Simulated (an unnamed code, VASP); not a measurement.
## ScAl3: VASP beside the unnamed code

```
Sc Al
1.0
     4.08554    0.00000    0.00000
     0.00000    4.08554    0.00000
     0.00000    0.00000    4.08554
Sc Al
1 3
Direct
  0.00000 0.00000 0.00000
  0.50000 0.00000 0.50000
  0.00000 0.50000 0.50000
  0.50000 0.50000 0.00000
```

Alike in both runs: task single point; functional r2SCAN; k mesh 14 × 14 × 14; occupations gaussian, width 0.1 eV; no spin polarisation.

|  | VASP | unnamed code |
| --- | --- | --- |
| version | VASP 6.6.1 | unnamed code |
| potentials or method | VASP PAW PBE potentials, release 64 (Sc_sv, Al) | scalar-relativistic, plane waves, PAW |
| plane-wave cutoff (eV) | 520 | 500 |
| valence electrons in the cell | 20 | 20 |

```tsv
	VASP	unnamed code	unnamed code less VASP
gap on the k mesh at the Fermi level (eV)	none	none	-
pressure (GPa)	0.0	0.0	0.00
```

VASP's potentials were made for PBE, not for r2SCAN. A gap of «none» marks a metal or a gap that the smearing closes.

Time and hardware:

|  | VASP | unnamed code |
| --- | --- | --- |
| wall time | not given | 24 s |
| run on | 1 core | 1 thread |
| processor | AMD EPYC 9R45 (Zen 5) | AMD EPYC 7R43 (Zen 3) |
| launch command | `mpirun -np 1 vasp_std > vasp.out` | `dft run input.yaml --threads 1 --pin off --max-ram 2560MiB --backend cpu --events-out ev --progress --plain --runs-dir out` |

Each run was timed once on a host shared with other jobs, which can slow it. A time includes anything else that the run computed. The unnamed code was a development build. These times show the scale of the cost.
